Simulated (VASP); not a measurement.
Set up this calculation in VASP 6.6.1, as the native input.

| Quantity | Value |
| --- | --- |
| Task | single point |
| Functional | PBEsol |
| Potentials or basis | VASP PAW PBE potentials, release 64 (Co, Si) |
| Cutoff | 520 eV |
| k mesh | 14 × 14 × 14 |
| Occupations | gaussian, width 0.1 eV |
| Spin | no spin polarisation |
| Dipole correction | no |
| Further INCAR settings | ALGO = Normal; EDIFF = 1e-06; NBANDS = 16 |

The structure of CoSi2 lies in POSCAR:

```
CoSi2
1.0
    0.0000000000      2.6825395344      2.6825395344
    2.6825395344      0.0000000000      2.6825395344
    2.6825395344      2.6825395344      0.0000000000
Co Si
1 2
Direct
    0.0000000000      0.0000000000      0.0000000000
    0.2500000000      0.2500000000      0.2500000000
    0.7500000000      0.7500000000      0.7500000000
```

One way to write it, as run:

INCAR

```
  ALGO = Normal
  EDIFF = 1E-6
  ENCUT = 520
  GGA = PS
  ISIF = 2
  ISMEAR = 0
  LASPH = True
  LCHARG = False
  LREAL = False
  LWAVE = False
  NBANDS = 16
  NELM = 80
  PREC = Accurate
  SIGMA = 0.1
```

KPOINTS

```
k-points
0
Gamma
  14 14 14
```

Potentials or basis: VASP PAW PBE potentials, release 64 (Co, Si).

The run is started by

```sh
$ cat potpaw_PBE.64/Co/POTCAR potpaw_PBE.64/Si/POTCAR > POTCAR
$ mpirun -np 1 vasp_std > vasp.out
```

It gave:

```
Pressure               : -5.4 GPa
Band gap on the k mesh : zero (an odd number of electrons rules out a gap without spin polarisation)
```

Caveat: the cell stands under tension; the PAW data sets were made with another functional, which shifts forces and pressure a little; the run has no spin polarisation.

Run time: 100 s on 1 thread of AMD EPYC 7R13, with other jobs on the host, peak memory 0.17 GiB.
